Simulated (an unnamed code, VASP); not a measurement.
**One calculation of Ca2ScGaC6N6, two programs**

```xyz
16
Lattice="0.0000 5.4914 5.4914 5.4914 0.0000 5.4914 5.4914 5.4914 0.0000" Properties=species:S:1:pos:R:3 pbc="T T T"
Ca    2.7457    2.7457    2.7457
Ca    8.2371    8.2371    8.2371
Sc    5.4914    5.4914    5.4914
Ga    0.0000    0.0000    0.0000
C     2.1333    5.4914    5.4914
C     5.4914    2.1333    5.4914
C     5.4914    5.4914    2.1333
C     8.8494    5.4914    5.4914
C     5.4914    8.8494    5.4914
C     5.4914    5.4914    8.8494
N     3.3145    5.4914    5.4914
N     5.4914    3.3145    5.4914
N     5.4914    5.4914    3.3145
N     7.6683    5.4914    5.4914
N     5.4914    7.6683    5.4914
N     5.4914    5.4914    7.6683
```

Alike in both runs: functional PBE; k mesh 4 × 4 × 4; occupations gaussian, width 0.1 eV; no spin polarisation.

The unnamed code relaxed the structure, and its values are those at the end. VASP's run is a single point on that final structure, the one shown.

|  | VASP | unnamed code |
| --- | --- | --- |
| version | VASP 6.6.1 | unnamed code |
| potentials or method | VASP PAW PBE potentials, release 64 (Ca_sv, Sc_sv, Ga_d, C, N) | scalar-relativistic, plane waves, PAW |
| plane-wave cutoff (eV) | 520 | 420 |
| valence electrons in the cell | 98 | 98 |

```csv
,VASP,unnamed code,unnamed code less VASP
gap on the k mesh at the Fermi level (eV),none,none,-
pressure (GPa),0.4,0.0,-0.39
rms of the force components (eV/Å),0.159,0.012,-0.1475
```

A gap of «none» marks a metal or a gap that the smearing closes. One of these differences is far larger than is usual between the two programs; its cause wasn't traced. The functional is the same, so the differences come from potentials, cutoffs and numerics.

Noted on VASP's run: the standard files for N, O and F lose accuracy on very short bonds.

How long it took:

|  | unnamed code | VASP |
| --- | --- | --- |
| wall time | 60 s | not given |
| run on | 1 thread | 1 core |
| processor | Intel Xeon Platinum 8559C (Emerald Rapids) | Intel Xeon 6975P-C (Granite Rapids) |
| launch command | `dft run input.yaml --threads 1 --pin off --max-ram 2560MiB --backend cpu --events-out ev --progress --plain --runs-dir out` | `mpirun -np 1 vasp_std > vasp.out` |

Each run was timed once on a host shared with other jobs, which can slow it. The unnamed code's time covers its whole relaxation, of 8 steps. The unnamed code was a development build. These times show the scale of the cost.
